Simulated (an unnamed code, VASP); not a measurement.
# One calculation of ZnMo2Se4, two programs

```
CELL_PARAMETERS angstrom
3.31337 0.00000 0.00000
-1.65668 2.86946 0.00000
0.00000 0.00000 17.87541
ATOMIC_POSITIONS crystal
Mo 0.66667 0.33333 0.23926
Mo 0.00000 0.00000 0.77328
Se 0.00000 0.00000 0.33329
Se 0.66667 0.33333 0.67890
Se 0.66667 0.33333 0.86695
Se 0.00000 0.00000 0.14539
Zn 0.00000 0.00000 0.51994
```

Alike in both runs: task single point; functional PBE; k mesh 9 × 9 × 2; occupations fermi-dirac, width 0.05 eV; no spin polarisation.

|  | VASP | unnamed code |
| --- | --- | --- |
| version | VASP 6.6.1 | unnamed code |
| potentials or method | VASP PAW PBE potentials, release 64 (Mo_sv, Se, Zn) | unnamed-code PAW |
| plane-wave cutoff (eV) | 520 | 420 |
| valence electrons in the cell | 64 | 104 |

|  | VASP | unnamed code | unnamed code less VASP |
| --- | --- | --- | --- |
| gap on the k mesh at the Fermi level (eV) | 0.23 | 0.23 | +0.001 |
| least direct gap on the mesh (eV) | 0.23 | 0.23 | +0.003 |
| pressure (GPa) | -0.3 | -0.5 | -0.17 |
| rms of the force components (eV/Å) | 0.035 | 0.048 | +0.0134 |

Atom by atom the forces differ by 0.014 eV/Å (rms over components). VASP's potentials hold 64 valence electrons a cell and the unnamed code's 104, so a difference there can come from the potentials and not from the codes.

Noted on the unnamed code's run: odd divisions of the mesh miss points on the zone boundary, where band edges often lie, so the gap on the mesh can be too wide.

Time and hardware:

|  | VASP | unnamed code |
| --- | --- | --- |
| wall time | not given | 6.9 s |
| run on | 1 core | 4 threads |
| processor | Intel Xeon 6975P-C (Granite Rapids) | Arm Neoverse V1 |
| launch command | `mpirun -np 1 vasp_std > vasp.out` | `dft run input.yaml --threads 4 --pin off --max-ram 10240MiB --backend cpu --events-out ev --progress --plain --runs-dir out` |

Each run was timed once on a host shared with other jobs, which can slow it. A time includes anything else that the run computed. The unnamed code was a development build. These times show the scale of the cost.
